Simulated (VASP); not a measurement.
Input of a VASP 6.6.1 run:

Contents of INCAR:

```
SYSTEM = CdH2O2
PREC = Accurate
ENCUT = 520
EDIFF = 1E-6
ISMEAR = 0
SIGMA = 0.05
LREAL = .FALSE.
LASPH = .TRUE.
NELM = 100
ALGO = Normal
ISIF = 2
LWAVE = .FALSE.
LCHARG = .FALSE.
GGA = PS
NBANDS = 21
```

Contents of KPOINTS:

```
regular mesh
0
G
  9 9 6
  0 0 0
```

POSCAR

```
CdH2O2
1.0
    3.8398216553      0.0000000000      0.0000000000
   -1.9199108277      3.3253830995      0.0000000000
    0.0000000000      0.0000000000      4.6190487200
Cd H O
1 2 2
Direct
    0.3333333333      0.6666666667      0.9873000000
    0.0000000000      0.0000000000      0.0080770000
    0.6666666667      0.3333333333      0.4318850000
    0.0000000000      0.0000000000      0.7861940000
    0.6666666667      0.3333333333      0.2118940000
```

Potentials or basis: VASP PAW PBE potentials, release 64 (Cd, H, O).

Run with:

```sh
$ cat potpaw_PBE.64/Cd/POTCAR potpaw_PBE.64/H/POTCAR potpaw_PBE.64/O/POTCAR > POTCAR
$ mpirun -np 1 vasp_std > vasp.out
```

(1) Estimate the pressure.

(2) Estimate the largest force.

## Answers

(1) -7.5 GPa.

(2) 1.698 eV/Å.

Caveat: the cell differs from its parent crystal (strain +0.0400 x Voigt [0, 0, 1, 0, 0, 0]); the stress differs along the axes, from -11 to -6 GPa; the PAW data sets were made with another functional, which shifts forces and pressure a little.

Run time: the PBEsol single point behind this (5 atoms in its input) took 38 s of wall time on one MPI rank of Intel Xeon 8481C. The host was shared, so the time is rough.
